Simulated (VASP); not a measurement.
Runs of VASP 6.6.1 on NbH2. The structure is that of space group Fm-3m (No. 225), or close to it. The cells are those of the table. 

```tsv
cell	gap on the mesh (eV)	pressure (GPa)
a = 3.216, b = 3.216, c = 3.227 Å, angles 59.9, 59.9, 60.2°, 3 atoms	none	(a)
a = 3.232, b = 3.232, c = 3.227 Å, angles 60.1, 60.1, 59.9°, 3 atoms	none	-6.4
a = 3.210, b = 3.210, c = 3.227 Å, angles 59.8, 59.8, 60.3°, 3 atoms	none	-4.2
a = 3.237, b = 3.237, c = 3.227 Å, angles 60.1, 60.1, 59.8°, 3 atoms	none	(b)
a = 3.243, b = 3.243, c = 3.227 Å, angles 60.2, 60.2, 59.7°, 3 atoms	none	-7.5
```

Alike in all rows: task single point; level PBEsol; potentials or basis VASP PAW PBE potentials, release 64 (Nb_sv, H); no spin polarisation; k mesh 13 × 13 × 13; cutoff (eV) 500; smearing methfessel-paxton 0.15 eV.

Problem. Fill in the values left out.

Solution. (a) -4.7; (b) -6.9.

Caveats: the cell stands under tension; the PAW data sets were made with another functional, which shifts forces and pressure a little; an odd number of electrons without spin polarisation forces a metal; a magnetic or distorted state may lie lower.

A k mesh can miss the band edges, and the runs leave out spin-orbit coupling on Nb.

A gap of «none» marks levels without a gap at the run's occupations.

Cost: 5 timed runs behind this (PBEsol single point; inputs of 3 atoms) needed 24 to 63 s of wall time each (median 38 s), on one MPI rank of Intel Xeon (Emerald Rapids) or Intel Xeon 8481C. Launch command: `mpirun -np 1 vasp_std > vasp.out`. The hosts were shared, so the times are rough.
